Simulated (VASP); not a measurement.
# TaF5 in VASP: single point with PBE

Aim: the single point of TaF5 with PBE.

All numbers are computed with VASP 6.6.1; they aren't measurements. Logs are shortened: lines on timing, memory, paths and dates and some standing lists are left out, and cuts for length are marked.

## 1. The cell of the first run

The cell holds a molecule in a box, 6 atoms: a = 14.000 Å, b = 14.500 Å, c = 15.000 Å, α = 90.00°, β = 90.00°, γ = 90.00°.

## 2. Single point, PBE

File INCAR:

```
SYSTEM = TaF5
  PREC = Accurate
  ENCUT = 520
  EDIFF = 1E-6
  ISMEAR = 0
  SIGMA = 0.005
  LREAL = .FALSE.
  LASPH = .TRUE.
  NELM = 120
  ALGO = Normal
  ISIF = 2
  LWAVE = .FALSE.
  LCHARG = .FALSE.
  GGA = PE
  ISYM = 0
  NBANDS = 32
  GGA_COMPAT = .FALSE.
  NELMDL = -8
```

File KPOINTS:

```
Automatic mesh
0
G
  1 1 1
  0 0 0
```

File POSCAR:

```
TaF5
1.0
   14.0000000000      0.0000000000      0.0000000000
    0.0000000000     14.5000000000      0.0000000000
    0.0000000000      0.0000000000     15.0000000000
Ta F
1 5
Direct
    0.4673432942      0.4998054971      0.4994325657
    0.5999863290      0.4995504376      0.4990197672
    0.4013349819      0.6108940585      0.5000131286
    0.4008066428      0.3890065639      0.4992792561
    0.4677195286      0.4993289511      0.6255391964
    0.4668031710      0.5002388826      0.3733276633
```

Potentials or basis: VASP PAW PBE potentials, release 64 (Ta_pv, F).

On the command line:

```
cat potpaw_PBE.64/Ta_pv/POTCAR potpaw_PBE.64/F/POTCAR > POTCAR
mpirun -np 1 vasp_gam > vasp.out
```

OUTCAR:

```text
SYSTEM = TaF5
   PREC = Accurate
   ENCUT = 520
   EDIFF = 1E-6
   ISMEAR = 0
   LREAL = .FALSE.
   LASPH = .TRUE.
   NELM = 120
   ISIF = 2
   GGA = PE
   ISYM = 0
   NELMDL = -8

 ion  position               nearest neighbor table
   1  0.467  0.500  0.499-   2 1.86   3 1.86   4 1.86   6 1.89   5 1.89
   2  0.600  0.500  0.499-   1 1.86
   3  0.401  0.611  0.500-   1 1.86
   4  0.401  0.389  0.499-   1 1.86
   5  0.468  0.499  0.626-   1 1.89
   6  0.467  0.500  0.373-   1 1.89

IMPORTANT INFORMATION: All symmetrisations will be switched off!
NOSYMM: (Re-)initialisation of all symmetry stuff for point group C_1.

----------------------------------------------------------------------------------------

                                     Primitive cell

  volume of cell :    3045.0000

  direct lattice vectors                    reciprocal lattice vectors
    14.000000000  0.000000000  0.000000000     0.071428571  0.000000000  0.000000000
     0.000000000 14.500000000  0.000000000     0.000000000  0.068965517  0.000000000
     0.000000000  0.000000000 15.000000000     0.000000000  0.000000000  0.066666667

  length of vectors
    14.000000000 14.500000000 15.000000000     0.071428571  0.068965517  0.066666667

  position of ions in fractional coordinates (direct lattice)
     0.467343294  0.499805497  0.499432566
     0.599986329  0.499550438  0.499019767
     0.401334982  0.610894059  0.500013129
     0.400806643  0.389006564  0.499279256
     0.467719529  0.499328951  0.625539196
     0.466803171  0.500238883  0.373327663

  ion indices of the primitive-cell ions
   primitive index   ion index
                 1           1
                 2           2
                 3           3
                 4           4
                 5           5
                 6           6

----------------------------------------------------------------------------------------

 KPOINTS: Automatic mesh

Automatic generation of k-mesh.
 Grid dimensions read from file:
 generate k-points for:    1    1    1

 Generating k-lattice:

  Cartesian coordinates                     Fractional coordinates (reciprocal lattice)
     0.071428571  0.000000000  0.000000000     1.000000000  0.000000000  0.000000000
     0.000000000  0.068965517  0.000000000     0.000000000  1.000000000  0.000000000
     0.000000000  0.000000000  0.066666667     0.000000000  0.000000000  1.000000000

  Length of vectors
     0.071428571  0.068965517  0.066666667

  Shift w.r.t. Gamma in fractional coordinates (k-lattice)
     0.000000000  0.000000000  0.000000000

 Subroutine IBZKPT returns following result:
 ===========================================

 Found      1 irreducible k-points:

 Following reciprocal coordinates:
            Coordinates               Weight
  0.000000  0.000000  0.000000      1.000000
   k-points           NKPTS =      1   k-points in BZ     NKDIM =      1   number of bands    NBANDS=     32
   number of dos      NEDOS =    301   number of ions     NIONS =      6
   total plane-waves  NPLWV = ******
   dimension x,y,z NGX =   108 NGY =  108 NGZ =  112
   dimension x,y,z NGXF=   216 NGYF=  216 NGZF=  224
   ions per type =               1   5
   NGX,Y,Z   is equivalent  to a cutoff of  12.82, 12.38, 12.41 a.u.
   NGXF,Y,Z  is equivalent  to a cutoff of  25.65, 24.76, 24.83 a.u.
 SYSTEM =  TaF5
   PREC   = accura    normal or accurate (medium, high low for compatibility)
   ISTART =      0    job   : 0-new  1-cont  2-samecut
   ICHARG =      2    charge: 1-file 2-atom 10-const
   ISPIN  =      1    spin polarized calculation?
   LNONCOLLINEAR =      F non collinear calculations
   LSORBIT =      F    spin-orbit coupling
   LASPH  =      T    aspherical Exc in radial PAW
   ENCUT  =  520.0 eV  38.22 Ry    6.18 a.u.  26.03 26.96 27.89*2*pi/ulx,y,z
   NELM   =    120;   NELMIN=  2; NELMDL= -8     # of ELM steps
   EDIFF  = 0.1E-05   stopping-criterion for ELM
   LREAL  =      F    real-space projection
   EDIFFG = 0.1E-04   stopping-criterion for IOM
   NSW    =      0    number of steps for IOM
   IBRION =     -1    ionic relax: 0-MD 1-quasi-New 2-CG
   NFREE  =      0    steps in history (QN), initial steepest desc. (CG)
   ISIF   =      2    stress and relaxation
   ISYM   =      0    0-nonsym 1-usesym 2-fastsym
   POTIM  = 0.5000    time-step for ionic-motion
   TEBEG  =    0.0;   TEEND  =   0.0 temperature during run
   PSTRESS=    0.0 pullay stress
   NELECT =      46.0000    total number of electrons
   NUPDOWN=      -1.0000    fix difference up-down
   EMIN   =  10.00;   EMAX   =-10.00  energy-range for DOS
   EFERMI =   0.00;   METHOD = LEGACY
   ISMEAR =     0;   SIGMA  =   0.01  broadening in eV -4-tet -1-fermi 0-gaus
   EFERMI_NEDOS =   21; number of points for ismear=-14 and -15
   IALGO  =     38    algorithm
   IMIX   =      4    mixing-type and parameters
     AMIX     =   0.40;   BMIX     =  1.00
     AMIX_MAG =   1.60;   BMIX_MAG =  1.00
  volume/ion in A,a.u.               =     507.50      3424.78
  Fermi-wavevector in a.u.,A,eV,Ry     =   0.404699  0.764769  2.228375  0.163781
  Thomas-Fermi vector in A             =   1.356500
   LORBIT       =      0    0 simple, 1 ext, 2 COOP (PROOUT), +10 PAW based schemes
   GGA     = PE    functional components
   LHFCALC =     F    Hartree Fock is set to
   AEXX    =    0.0000 exact exchange contribution
   IVDW    =     0    specifies the selected vdW correction
   LEPSILON=     F    determine dielectric tensor
   LRPA    =     F    only Hartree local field effects (RPA)
 non-spin polarized calculation
 Gauss-broadening in eV      SIGMA  =   0.01
  energy-cutoff  :      520.00
  volume of cell :     3045.00
 maximum number of plane-waves:     40942
 NGX is ok and might be reduce to   108

 number of electron      45.9999961 magnetization

 Free energy of the ion-electron system (eV)
  ---------------------------------------------------
  ext. energy  EPLUGINS =         0.00000000
  ---------------------------------------------------
  free energy    TOTEN  =       -39.60059250 eV

  energy without entropy =      -39.60059250  energy(sigma->0) =      -39.60059250

 E-fermi :  -9.9393     XC(G=0):  -0.4823

 val. band max:      -10.0151813761   @ k =   0.0000   0.0000   0.0000
 cond. band min:      -3.3683961691   @ k =   0.0000   0.0000   0.0000
 fundamental gap:      6.6467852070
 Fermi energy:        -9.9392864014

 k-point     1 :       0.0000    0.0000    0.0000
  band No.  band energies     occupation
      1     -43.0042      2.00000
      2     -43.0037      2.00000
      3     -42.8182      2.00000
      4     -30.3424      2.00000
      5     -29.7392      2.00000
      6     -29.7355      2.00000
      7     -29.6131      2.00000
      8     -28.7453      2.00000
      9     -12.8345      2.00000
     10     -12.6383      2.00000
     11     -12.6368      2.00000
     12     -12.2793      2.00000
     13     -12.2788      2.00000
     14     -12.2443      2.00000
     15     -11.1559      2.00000
     16     -11.1553      2.00000
     17     -11.0747      2.00000
     18     -11.0028      2.00000
     19     -10.2713      2.00000
     20     -10.2712      2.00000
     21     -10.2038      2.00000
     22     -10.0184      2.00000
     23     -10.0152      2.00000
     24      -3.3684      0.00000
     25      -3.3677      0.00000
     26      -2.2928      0.00000
     27      -2.2897      0.00000
     28      -1.3547      0.00000
     29       0.1928      0.00000
     30       0.3489      0.00000
     31       0.3738      0.00000
     32       0.4308      0.00000

------------------------ aborting loop because EDIFF is reached ----------------------------------------

  FORCE on cell =-STRESS in cart. coord.  units (eV):
  Direction    XX          YY          ZZ          XY          YZ          ZX
  --------------------------------------------------------------------------------------
  -------------------------------------------------------------------------------------
  Total        0.5111116      0.5104461      0.5654614     -0.0005719      0.0006576     -0.0004785
  in kB        0.2689299      0.2685797      0.2975269     -0.0003009      0.0003460     -0.0002518
  external PRESSURE =       0.2783455 kB  Pullay stress =       0.0000000 kB

 VOLUME and BASIS-vectors are now :
 -----------------------------------------------------------------------------
  energy-cutoff  :      520.00
  volume of cell :     3045.00
      direct lattice vectors                 reciprocal lattice vectors
    14.000000000  0.000000000  0.000000000     0.071428571  0.000000000  0.000000000
     0.000000000 14.500000000  0.000000000     0.000000000  0.068965517  0.000000000
     0.000000000  0.000000000 15.000000000     0.000000000  0.000000000  0.066666667

 POSITION                                       TOTAL-FORCE (eV/Angst)
 -----------------------------------------------------------------------------------
      6.54281      7.24718      7.49149        -0.003492      0.000234      0.001315
      8.39981      7.24348      7.48530         0.263686     -0.001408     -0.002031
      5.61869      8.85796      7.50020        -0.130434      0.226913      0.001805
      5.61129      5.64060      7.48919        -0.131642     -0.226078     -0.001432
      6.54807      7.24027      9.38309         0.001249     -0.000731      0.209711
      6.53524      7.25346      5.59991         0.000634      0.001070     -0.209368
 -----------------------------------------------------------------------------------
    total drift:                                0.002303     -0.001137     -0.002513

  FREE ENERGIE OF THE ION-ELECTRON SYSTEM (eV)
  ---------------------------------------------------
  free  energy   TOTEN  =       -39.6005924984 eV

  energy  without entropy=      -39.6005924984  energy(sigma->0) =      -39.60059250
```

It took 8.3 min on 1 thread of Intel Xeon (Emerald Rapids), shared host; peak memory 1.8 GiB.

Results:

* Free energy: -39.6006 eV
* Largest force: 0.264 eV/Å
* Gap between the frontier levels: 6.65 eV

Forces in eV/Å, atoms in the order of the input:
```
Ta  -0.003  0.000  0.001
F    0.264 -0.001 -0.002
F   -0.130  0.227  0.002
F   -0.132 -0.226 -0.001
F    0.001 -0.001  0.210
F    0.001  0.001 -0.209
```

Caveat: spin-orbit coupling is left out, which moves the levels of the heavy elements.
